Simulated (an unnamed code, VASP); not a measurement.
BN in VASP and in the unnamed code

INCAR

```
SYSTEM = BN
  PREC = Accurate
  ENCUT = 520
  EDIFF = 1E-6
  ISMEAR = 0
  SIGMA = 0.05
  LREAL = .FALSE.
  LASPH = .TRUE.
  NELM = 100
  ALGO = Normal
  ISIF = 2
  LWAVE = .FALSE.
  LCHARG = .FALSE.
  IBRION = 2
  NSW = 50
  EDIFFG = -0.01
```

The input KPOINTS:

```
Automatic mesh
0
G
  12 12 4
  0 0 0
```

POSCAR

```
BN
1.0
    2.5796742231      0.0000000000      0.0000000000
   -1.2898371116      2.1549757989      0.0000000000
    0.0000000000      0.0000000000      6.9713748937
B N
2 2
Direct
    0.3333333333      0.6666666667      0.2500000000
    0.6666666667      0.3333333333      0.7500000000
    0.3333333333      0.6666666667      0.7500000000
    0.6666666667      0.3333333333      0.2500000000
```

Input for the unnamed code:

```yaml
crystal:
  lattice:
    - [2.5796742231, 0.0, 0.0]
    - [-1.2898371116, 2.1549757989, 0.0]
    - [0.0, 0.0, 6.9713748937]
  atoms:
    - { symbol: B, position: [0.3333333333, 0.6666666667, 0.25] }
    - { symbol: B, position: [0.6666666667, 0.3333333333, 0.75] }
    - { symbol: "N", position: [0.3333333333, 0.6666666667, 0.75] }
    - { symbol: "N", position: [0.6666666667, 0.3333333333, 0.25] }
basis:
  ecutwfc: 520.0
kpoints:
  mp_grid: { grid: [12, 12, 4] }
hamiltonian:
  xc: lda
  pseudopotentials: { kind: paw, paw: { folder: soft_1 } }
scf:
  occupations: { method: gaussian, width: 0.05 }
output:
  forces: true
  stress: true
  eigenvalues: true
relax:
  adjacent_minimum: "off"
  f_tol: 0.01
  max_steps: 30
```

Change from the starting cell: normal strain along x +0.0367, normal strain along z +0.0733.

Alike in both runs: task relaxation of the atoms; functional LDA; k mesh 12 × 12 × 4; occupations gaussian, width 0.05 eV; no spin polarisation.

|  | VASP | unnamed code |
| --- | --- | --- |
| version | VASP 6.6.1 | unnamed code |
| potentials or method | VASP PAW LDA potentials, release 64 (B, N) | scalar-relativistic, plane waves, PAW |
| plane-wave cutoff (eV) | 520 | 520 |
| valence electrons in the cell | 16 | 16 |

The unnamed code gave:

```
gap on the k mesh at the Fermi level, each at its own relaxed structure (eV) : 4.04
```

Problem. Estimate VASP's values.

Solution. gap on the k mesh at the Fermi level, each at its own relaxed structure (eV): 3.99.

The unnamed code warns that its potentials were made for another functional, while VASP's fit it. LDA's correlation is that of Perdew and Zunger in VASP and of Perdew and Wang (1992) in the unnamed code. The unnamed code's warnings: stress scf threshold loose.

Time and hardware:

|  | VASP | unnamed code |
| --- | --- | --- |
| wall time | not given | 8.3 s |
| run on | 1 core | 1 thread |
| processor | Intel Xeon 8259CL | Intel Xeon 6975P-C (Granite Rapids) |
| launch command | `mpirun -np 1 vasp_std > vasp.out` | `dft run input.yaml --threads 1 --pin off --max-ram 2048MiB --backend cpu --events-out ev --progress --plain --runs-dir out` |

Each time is that of a single run on a host shared with other jobs, which can slow it. The unnamed code's time covers its whole relaxation, of 4 steps. The unnamed code was a development build.
